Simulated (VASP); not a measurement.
# TaAl7N8 (P1) in VASP: single point with PBEsol+U

Aim: the single point of TaAl7N8 with PBEsol+U.

All numbers are computed with VASP 6.6.1; they aren't measurements. Logs are shortened: lines on timing, memory, paths and dates and some standing lists are left out, and cuts for length are marked.

**1. The cell of the first run**

The typed cell holds 16 atoms: a = 6.220 Å, b = 6.220 Å, c = 4.980 Å, α = 90.00°, β = 90.00°, γ = 120.00°.

**2. Single point, PBEsol+U, collinear spin**

The input, INCAR:

```
SYSTEM = TaAl7N8
ALGO = Normal ; EDIFF = 1E-6
ENCUT = 700 ; GGA = PS
GGA_COMPAT = .False. ; ISIF = 2
ISMEAR = 0 ; ISPIN = 2
LASPH = .True. ; LCHARG = .True.
LDAU = .True. ; LDAUJ = 0 0 0
LDAUL = 2 -1 -1 ; LDAUPRINT = 1
LDAUTYPE = 2 ; LDAUU = 2 0 0
LELF = .True. ; LMAXMIX = 4
LORBIT = 11 ; LREAL = Auto
LVHAR = .True. ; LWAVE = .False.
MAGMOM = 0 0 0 0 0 0.01 0 0 0 0 0 0 -0.02 0.03 -0.02 0 ; NBANDS = 55
NELM = 200 ; PREC = Accurate
SIGMA = 0.05
```

The input, KPOINTS:

```
k-points
0
Gamma
  3 3 4
  0 0 0
```

The input, POSCAR:

```
TaAl7N8
1.0
    6.2200009000      0.0000000000      0.0000000000
   -3.1100004000      5.3866788000      0.0000000000
    0.0000000000      0.0000000000      4.9800000000
Ta Al N
1 7 8
Direct
    0.3330903112      0.1664206200      0.9651824420
    0.3339891905      0.6668140602      0.0064893649
    0.8327069716      0.1654863856      0.0065039941
    0.8326607707      0.6668549016      0.0066238214
    0.1630942484      0.3364531099      0.4962215555
    0.1630579567      0.8260375870      0.4965067972
    0.6736226571      0.3365613990      0.4966037010
    0.6664875913      0.8330180303      0.5023796567
    0.3333535176      0.1663324130      0.4342792640
    0.3355446620      0.6675318520      0.3815086866
    0.8320094721      0.1639878084      0.3815237373
    0.8320272058      0.6675507999      0.3816338074
    0.1516853279      0.3478192094      0.8743607140
    0.1516839901      0.8036104704      0.8746884052
    0.6959129155      0.3478067664      0.8748041424
    0.6664080217      0.8330334660      0.8826825322
```

Potentials or basis: VASP PAW PBE potentials, release 64 (Ta_sv_GW, Al, N).

The run is started by

```
$ cat potpaw_PBE.64/Ta_sv_GW/POTCAR potpaw_PBE.64/Al/POTCAR potpaw_PBE.64/N/POTCAR > POTCAR
$ mpirun -np 1 vasp_std > vasp.out
```

OUTCAR:

```text
SYSTEM = TaAl7N8
   EDIFF = 1E-6
   ENCUT = 700
   GGA = PS
   ISIF = 2
   ISMEAR = 0
   ISPIN = 2
   LASPH = .True.
   LORBIT = 11
   LREAL = Auto
   NELM = 200
   PREC = Accurate

 ion  position               nearest neighbor table
   1  0.333  0.166  0.965-  15 2.01  14 2.01  13 2.01   9 2.34   5 2.97   6 2.97   7 2.97   3 3.12
                             2 3.12   4 3.12   4 3.12   2 3.12   3 3.12   5 3.22   6 3.22   7 3.22
   2  0.334  0.667  0.006-  14 1.85  13 1.85  10 1.87  16 1.89   5 3.02   6 3.02   8 3.05   8 3.08
                             6 3.10   4 3.10   3 3.10   5 3.10   1 3.12   1 3.12   3 3.12   4 3.12
   3  0.833  0.165  0.007-  15 1.85  13 1.85  11 1.87  16 1.89   5 3.02   7 3.02   8 3.05   8 3.08
                             7 3.10   4 3.10   2 3.10   5 3.10   1 3.12   1 3.12   2 3.12   4 3.12
   4  0.833  0.667  0.007-  15 1.85  14 1.85  12 1.87  16 1.89   6 3.02   7 3.02   8 3.05   8 3.08
                             7 3.10   3 3.10   2 3.10   6 3.10   1 3.12   1 3.12   2 3.12   3 3.12
   5  0.163  0.336  0.496-   9 1.86  10 1.87  11 1.87  13 1.89   1 2.97   2 3.02   3 3.02   7 3.04
                             6 3.05   2 3.10   3 3.10   8 3.11   8 3.11   6 3.17   7 3.18   1 3.22
   6  0.163  0.826  0.497-   9 1.86  10 1.87  12 1.87  14 1.89   1 2.97   2 3.02   4 3.02   7 3.04
                             5 3.05   2 3.10   4 3.10   8 3.11   8 3.11   5 3.17   7 3.18   1 3.22
   7  0.674  0.337  0.497-   9 1.86  12 1.87  11 1.87  15 1.89   1 2.97   4 3.02   3 3.02   6 3.04
                             5 3.04   3 3.10   4 3.10   8 3.11   8 3.11   5 3.18   6 3.18   1 3.22
   8  0.666  0.833  0.502-  10 1.88  11 1.88  12 1.88  16 1.89   4 3.05   3 3.05   2 3.05   3 3.08
                             2 3.08   4 3.08   6 3.11   7 3.11   5 3.11   5 3.11   7 3.11   6 3.11
   9  0.333  0.166  0.434-   7 1.86   6 1.86   5 1.86   1 2.34
  10  0.336  0.668  0.382-   2 1.87   5 1.87   6 1.87   8 1.88
  11  0.832  0.164  0.382-   3 1.87   7 1.87   5 1.87   8 1.88
  12  0.832  0.668  0.382-   4 1.87   7 1.87   6 1.87   8 1.88
  13  0.152  0.348  0.874-   3 1.85   2 1.85   5 1.89   1 2.01
  14  0.152  0.804  0.875-   4 1.85   2 1.85   6 1.89   1 2.01
  15  0.696  0.348  0.875-   4 1.85   3 1.85   7 1.89   1 2.01
  16  0.666  0.833  0.883-   2 1.89   8 1.89   3 1.89   4 1.89

  LATTYP: Found a hexagonal cell.
 ALAT       =     6.2200009000
 C/A-ratio  =     0.8006429710

  Lattice vectors:

 A1 = (   6.2200009000,   0.0000000000,   0.0000000000)
 A2 = (  -3.1100004000,   5.3866788000,   0.0000000000)
 A3 = (   0.0000000000,   0.0000000000,   4.9800000000)

Analysis of symmetry for initial positions (statically):
=====================================================================
 Subroutine PRICEL returns:
 Original cell was already a primitive cell.

 Routine SETGRP: Setting up the symmetry group for a
 hexagonal supercell.
[... 246 lines left out ...]
 cond. band min:      10.2662562236   @ k =   0.3333   0.0000   0.2500
 fundamental gap:      0.0030592734
 Fermi energy:        10.2635990384

 spin component 1

 k-point     1 :       0.0000    0.0000    0.0000
  band No.  band energies     occupation
      1     -59.5174      1.00000
      2     -26.2103      1.00000
      3     -26.2084      1.00000
      4     -25.9339      1.00000
      5      -8.7128      1.00000
      6      -6.7321      1.00000
[... 977 lines left out ...]
     48      14.4513      0.00000
     49      15.2511      0.00000
 Fermi energy:        10.2635990384

 spin component 2

 k-point     1 :       0.0000    0.0000    0.0000
  band No.  band energies     occupation
      1     -59.5662      1.00000
      2     -26.2668      1.00000
      3     -26.2665      1.00000
      4     -26.0220      1.00000
      5      -8.7209      1.00000
      6      -6.7397      1.00000
[... 977 lines left out ...]
     48      14.4300      0.00000
     49      15.2272      0.00000
 [bands above 49 left out]

------------------------ aborting loop because EDIFF is reached ----------------------------------------

  FORCE on cell =-STRESS in cart. coord.  units (eV):
  Direction    XX          YY          ZZ          XY          YZ          ZX
  --------------------------------------------------------------------------------------
  -------------------------------------------------------------------------------------
  Total       12.4917345     12.5025252      4.7229086      0.0164917     -0.0058819      0.0198837
  in kB      119.9478466    120.0514617     45.3502047      0.1583564     -0.0564793      0.1909264
  external PRESSURE =      95.1165043 kB  Pullay stress =       0.0000000 kB

 VOLUME and BASIS-vectors are now :
 -----------------------------------------------------------------------------
  energy-cutoff  :      700.00
  volume of cell :      166.86
      direct lattice vectors                 reciprocal lattice vectors
     6.220000900  0.000000000  0.000000000     0.160771681  0.092821572  0.000000000
    -3.110000400  5.386678800  0.000000000     0.000000000  0.185643146  0.000000000
     0.000000000  0.000000000  4.980000000     0.000000000  0.000000000  0.200803213

 POSITION                                       TOTAL-FORCE (eV/Angst)
 -----------------------------------------------------------------------------------
      1.55425      0.89645      4.80661        -0.001105      0.000053     -0.286554
      0.00362      3.59191      0.03232         0.158105      0.090075      0.166273
      4.66478      0.89142      0.03239         0.002017     -0.183351      0.170195
      3.10523      3.59213      0.03299        -0.158882      0.094049      0.170106
     -0.03192      1.81236      2.47118        -0.045758      0.025918     -0.026442
     -1.55476      4.44960      2.47260        -0.000103     -0.050942     -0.026351
[... 8 lines left out ...]
      3.24690      1.87352      4.35652        -0.156253     -0.091577      0.036571
      1.55432      4.48728      4.39576         0.002790      0.001524     -0.047584
 -----------------------------------------------------------------------------------
    total drift:                                0.001564      0.003467      0.007210

  FREE ENERGIE OF THE ION-ELECTRON SYSTEM (eV)
  ---------------------------------------------------
  free  energy   TOTEN  =      -129.7028982089 eV

  energy  without entropy=     -129.6951118649  energy(sigma->0) =     -129.69900504

 total charge

# of ion       s       p       d       f       tot
--------------------------------------------------
    1        3.374   6.042   2.394   0.109  11.919
    2        0.373   0.466   0.000   0.000   0.839
    3        0.373   0.466   0.000   0.000   0.839
    4        0.373   0.466   0.000   0.000   0.839
    5        0.371   0.455   0.000   0.000   0.826
    6        0.371   0.455   0.000   0.000   0.827
[... 8 lines left out ...]
   15        1.231   2.626   0.000   0.000   3.858
   16        1.215   2.597   0.000   0.000   3.813
--------------------------------------------------
tot         15.755  30.141   2.394   0.109  48.398

 magnetization (x)

# of ion       s       p       d       f       tot
--------------------------------------------------
    1       -0.009  -0.001  -0.105  -0.000  -0.114
    2       -0.000  -0.000   0.000   0.000  -0.001
    3       -0.000  -0.000   0.000   0.000  -0.001
    4       -0.000  -0.000   0.000   0.000  -0.001
    5       -0.001  -0.001   0.000   0.000  -0.001
    6       -0.001  -0.000   0.000   0.000  -0.001
[... 8 lines left out ...]
   15       -0.000  -0.005   0.000   0.000  -0.005
   16       -0.000   0.000   0.000   0.000   0.000
--------------------------------------------------
tot         -0.015  -0.018  -0.105  -0.000  -0.138
```

stdout:

```text
POSCAR found type information on POSCAR TaAlN
 POSCAR found :  3 types and      16 ions
 scaLAPACK will be used
 -----------------------------------------------------------------------------
|                                                                             |
|                                                                             |
|     You enforced a specific xc type in the INCAR file but a different       |
|     I HOPE YOU KNOW WHAT YOU ARE DOING!                                     |
|                                                                             |
 -----------------------------------------------------------------------------

 LDA part: xc-table for (Slater+PW92), standard interpolation
 POSCAR, INCAR and KPOINTS ok, starting setup
 FFT: planning ... GRIDC
 FFT: planning ... GRID_SOFT
 FFT: planning ... GRID
 WAVECAR not read
 entering main loop
```

It took 31 min on 1 thread of Intel Xeon 6975P-C (Granite Rapids), shared host; peak memory 0.7 GiB.

What came out:

```
Free energy                                           : -129.7029 eV
Pressure                                              : 9.5 GPa
Largest force                                         : 0.420 eV/Å
Net moment                                            : -0.21 μB per cell
Site moments                                          : Ta -0.11; Al -0.00; N +0.00, -0.00, -0.01 (each value once) μB
Valence electrons inside the program's atomic spheres : Ta 11.92; Al 0.84, 0.83, 0.81 (each value once); N 3.77, 3.84, 3.86, 3.81 (each value once)
```

Forces in eV/Å, atoms in the order of the input:
```
Ta  -0.001  0.000 -0.287
Al   0.158  0.090  0.166
Al   0.002 -0.183  0.170
Al  -0.159  0.094  0.170
Al  -0.046  0.026 -0.026
Al   0.000 -0.051 -0.026
Al   0.043  0.024 -0.026
Al   0.000  0.000  0.040
N   -0.007  0.001 -0.420
N   -0.024 -0.014  0.056
N    0.001  0.027  0.057
N    0.021 -0.012  0.059
N    0.162 -0.094  0.040
N    0.002  0.182  0.038
N   -0.156 -0.092  0.037
N    0.003  0.002 -0.048
```

Levels at points of the mesh, in eV from the Fermi level:
Spin up:
```tsv
k point	band 35	band 36	band 37	band 38	band 39	band 40
(0.00, 0.00, 0.00)	-4.19	-3.94	0.00	0.00	0.04	0.70
(0.00, 0.00, 0.50)	-4.38	-4.37	0.13	0.14	0.78	0.78
```
Spin down:
```
           k point  band 34  band 35  band 36  band 37  band 38  band 39  band 40  band 41
(0.00, 0.00, 0.00)    -4.19    -4.19    -3.95    -0.14    -0.14     0.00     0.66     0.66
(0.00, 0.00, 0.50)    -4.79    -4.38    -4.38     0.02     0.02     0.68     0.69     1.28
```

Eigenvalues of the final occupation matrices:
| site | spin | trace | eigenvalues |
| --- | --- | --- | --- |
| site 1 d | 1 | 1.17 | 0.18 0.20 0.20 0.29 0.29 |
| site 1 d | 2 | 1.27 | 0.18 0.21 0.21 0.33 0.34 |

Caveat: the k points lie up to 0.39 Å⁻¹ apart; the PAW data sets were made with another functional, which shifts forces and pressure a little; spin-orbit coupling is left out, which moves the levels of the heavy elements.
